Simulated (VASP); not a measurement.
Input of a VASP 6.6.1 run:

INCAR

```
SYSTEM = CdS
ALGO = Normal ; EDIFF = 1E-8
ENCUT = 500 ; GGA = PE
GGA_COMPAT = .FALSE. ; IBRION = 8
ISIF = 2 ; ISMEAR = 0
LASPH = .TRUE. ; LCHARG = .FALSE.
LEPSILON = .TRUE. ; LREAL = .FALSE.
LWAVE = .FALSE. ; NELM = 120
NSW = 1 ; PREC = Accurate
SIGMA = 0.01
```

Contents of KPOINTS:

```
k-points
0
G
  7 7 4
  0 0 0
```

POSCAR

```
CdS
1.0
    4.1638921238     -0.0000000288      0.0000000000
   -2.0819460369      3.6060363723      0.0000000000
    0.0000000000      0.0000000000      6.7675066376
Cd S
2 2
Direct
    0.6666666667      0.3333333333      0.5001052312
    0.3333333333      0.6666666667      0.0001052312
    0.6666666667      0.3333333333      0.8768947688
    0.3333333333      0.6666666667      0.3768947688
```

Potentials or basis: VASP PAW PBE potentials, release 64 (Cd, S).

Launch:

```bash
$ cat potpaw_PBE.64/Cd/POTCAR potpaw_PBE.64/S/POTCAR > POTCAR
$ mpirun -np 1 vasp_std > vasp.out
```

(1) What does it give for the electronic dielectric tensor (diagonal)?

(2) Estimate the Born charges (mean of the diagonal).

(3) What does it give for the highest phonon frequency at Γ, LO-TO splitting left out?

Answers

(1) 6.45, 6.45, 6.48.

(2) Cd +2.21; S -2.21 e.

(3) 293 cm⁻¹.

Caveat: the cell stands under pressure or tension, which shifts response properties.

Time and hardware: the PBE phonon run behind this took 27 min on one MPI rank of virtual AMD Turin. The host was shared, so the time is rough.
